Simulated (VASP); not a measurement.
The system is SnSe2.

```xyz
3
Lattice="1.8950 1.0941 6.0269 -1.8950 1.0941 6.0269 0.0000 -2.1882 6.0269" Properties=species:S:1:pos:R:3 pbc="T T T"
Sn    0.0000    0.0000   -0.0041
Se    0.0000    0.0000    7.7363
Se    0.0000    0.0000    4.3217
```

Base run:

```yaml
Program: VASP 6.6.1
Functional: PBE
Potentials_or_basis: VASP PAW PBE potentials, release 64 (Sn_d, Se)
Cutoff: 500 eV
k_mesh: 6 × 6 × 6
Occupations: fermi-dirac, width 0.2 eV
Spin: no spin polarisation
```

Its results: band gap on the k mesh zero (bands 13 and 14 overlap by 0.67 eV); pressure 3.2 GPa; largest force 0.413 eV/Å.

Question: The run is repeated on the same cell with these changes: functional from PBE to r2SCAN; cutoff from 500 eV to 550 eV; occupations from fermi-dirac, width 0.2 eV to fermi-dirac, width 0.02 eV. What comes out?

Answer: Band gap on the k mesh zero (bands 13 and 14 overlap by 0.37 eV); pressure 1.1 GPa; largest force 0.051 eV/Å.

Caveats: semilocal functionals underestimate gaps, and a narrow one can read as zero; spin-orbit coupling is left out, which moves the levels of the heavy elements; the cell stands under pressure (at least some runs); the PAW data sets were made with another functional, which shifts forces and pressure a little (at least some runs).

Wall time of the runs with 3 atoms in the input: PBE single point, 85 s on one MPI rank of Intel Xeon (Emerald Rapids); r2SCAN single point, 4.7 min on one MPI rank of Intel Xeon 8481C. Launch command: `mpirun -np 1 vasp_std > vasp.out`. This isn't a like-for-like benchmark. The hosts were shared with other jobs, which can slow a run.
